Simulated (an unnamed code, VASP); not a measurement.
One calculation of LiBe16, two programs

```xyz
17
Lattice="-2.2900 -3.9664 0.0000 3.4350 -1.9832 0.0000 0.0000 0.0000 7.1769" Properties=species:S:1:pos:R:3 pbc="T T T"
Be   -0.2379   -3.8621   -0.0278
Be   -0.1449   -2.5973    1.7431
Be   -0.2383   -3.8581    3.5128
Be    0.5899   -2.8714    5.3140
Be   -1.3864   -1.9180   -0.0260
Be    2.1732   -2.6310    1.7422
Be   -1.3836   -1.9118    3.5265
Be    2.3965   -2.8795    5.3395
Be    1.0993   -1.9343   -0.0286
Be    1.0066   -0.6379    1.7389
Be    1.1122   -1.9303    3.4974
Be    0.8212   -0.8742    5.3245
Be   -0.0886    0.0030   -0.0258
Be    0.9662   -4.6055    1.7462
Be   -0.0862   -0.0002    3.5106
Be    2.2163   -4.9470    5.3421
Li    2.6823   -0.8993    5.3291
```

Alike in both runs: functional r2SCAN; k mesh 5 × 5 × 3; occupations gaussian, width 0.1 eV; no spin polarisation.

The unnamed code relaxed the structure, and its values are those at the end. VASP's run is a single point on that final structure, the one shown.

|  | VASP | unnamed code |
| --- | --- | --- |
| version | VASP 6.6.1 | unnamed code |
| potentials or method | VASP PAW PBE potentials, release 64 (Be, Li_sv) | scalar-relativistic, plane waves, PAW |
| plane-wave cutoff (eV) | 520 | 500 |
| valence electrons in the cell | 35 | 35 |

VASP gave:

* rms of the force components (eV/Å): 0.019

Question: What did the unnamed code give for the same quantities?

Answer: rms of the force components (eV/Å): 0.011.

VASP's potentials were made for PBE, not for r2SCAN. With one functional, cell and mesh, what is left measures potentials, basis and numerics.

Noted on VASP's run: the cutoff is under 1.25 times that of the potentials, so the pressure is a little rough.

How long it took:

- unnamed code: 5.4 min of wall time on 2 threads of an Arm Neoverse V2, started by `dft run input.yaml --threads 2 --pin off --max-ram 5120MiB --backend cpu --events-out ev --progress --plain --runs-dir out`.

Each run was timed once on a shared host, so it is rough. The unnamed code's time covers its whole relaxation, of 15 steps. The unnamed code was a development build.
